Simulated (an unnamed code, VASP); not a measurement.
# LiBi3: VASP beside the unnamed code

```
Li Bi
1.0
     6.09147    0.00000    0.00000
     0.00000    6.09147    0.00000
     0.00000    0.00000    2.84569
Li Bi
1 3
Cartesian
  3.0457 3.0457 1.4228
  0.0000 0.0000 0.0000
  0.0000 3.0457 0.0000
  3.0457 0.0000 0.0000
```

Alike in both runs: task relaxation of cell and atoms; functional PBE; k mesh 4 × 4 × 6; occupations gaussian, width 0.1 eV; no spin polarisation.

|  | VASP | unnamed code |
| --- | --- | --- |
| version | VASP 6.6.1 | unnamed code |
| potentials or method | VASP PAW PBE potentials, release 64 (Li_sv, Bi_d), cutoff 600 eV | scalar-relativistic, plane waves, PAW |
| valence electrons in the cell | 48 | 48 |

```tsv
	VASP	unnamed code	unnamed code less VASP
gap on the k mesh at the Fermi level, each at its own relaxed structure (eV)	none	none	-
relaxed volume (Å³/atom)	32.42	32.38	-0.043
relaxed cell length with the largest relative difference (Å)	3.160	3.155	-0.0042
```

A gap of «none» marks a metal or a gap that the smearing closes.

The k mesh is coarse, so the values compare programs but aren't converged. Neither program's run includes spin-orbit coupling. Noted on VASP's run: the cutoff is short for stress, so the pressure is rough; the volume moved by over 15 %.

Cost of the runs:

|  | VASP | unnamed code |
| --- | --- | --- |
| wall time | not given | 25 s |
| run on | 1 core | 1 thread |
| processor | Intel Xeon Platinum 8259CL (Skylake/Cascade Lake) | Arm Neoverse V2 |
| launch command | `mpirun -np 1 vasp_std > vasp.out` | `dft run input.yaml --threads 1 --pin off --max-ram 2560MiB --backend cpu --events-out ev --progress --plain --runs-dir out` |

Each time is that of a single run on a shared host, so it is rough. The unnamed code's time covers its whole relaxation, of 6 steps. The unnamed code was a development build. These times show the scale of the cost.
